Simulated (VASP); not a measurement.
Input of a VASP 6.6.1 run:

File INCAR:

```
SYSTEM = ZrB2
  ALGO = Normal
  EDIFF = 1E-8
  ENCUT = 420
  GGA_COMPAT = .False.
  ISIF = 2
  ISMEAR = -1
  LASPH = .True.
  LCHARG = .False.
  LEFG = .True.
  LREAL = .False.
  LWAVE = .False.
  NBANDS = 16
  NELM = 120
  PREC = Accurate
  SIGMA = 0.05
```

KPOINTS

```
k-points
0
Gamma
  12 12 9
  0 0 0
```

The input POSCAR:

```
ZrB2
1.0
    3.2599498203      0.0000000000      0.0000000000
   -1.6299749102      2.8231993595      0.0000000000
    0.0000000000      0.0000000000      3.5200000000
Zr B
1 2
Direct
    0.0000000000      0.0000000000      0.0000000000
    0.3333333333      0.6666666667      0.5000000000
    0.6666666667      0.3333333333      0.5000000000
```

Potentials or basis: VASP PAW LDA potentials, release 64 (Zr_sv, B).

The run is started by

```sh
$ cat potpaw_LDA.64/Zr_sv/POTCAR potpaw_LDA.64/B/POTCAR > POTCAR
$ mpirun -np 1 vasp_std > vasp.out
```

Predict the pressure.

-19.4 GPa.

Predict the band gap on the k mesh.

zero (bands 9 and 10 overlap by 0.85 eV).

Electric field gradients, principal values (V/Å²):
| atom | least | middle | greatest (by size) |
| --- | --- | --- | --- |
| 1 Zr | -19.327 | -19.327 | 38.654 |
| 2 B | -0.083 | -0.083 | 0.166 |
| 3 B | -0.083 | -0.083 | 0.166 |

Caveat: the cell differs from its parent crystal (equal xx and yy strain of +3 %); the stress differs along the axes, from -23 to -12 GPa; without QUAD_EFG the Cq values of the log hold for a quadrupole moment of 1 mb, not for the nuclei.

Timing: the VASP run behind this (3 atoms in its input) took 22 s (wall time) on one MPI rank of Intel Xeon 8481C. The host was shared with other jobs.
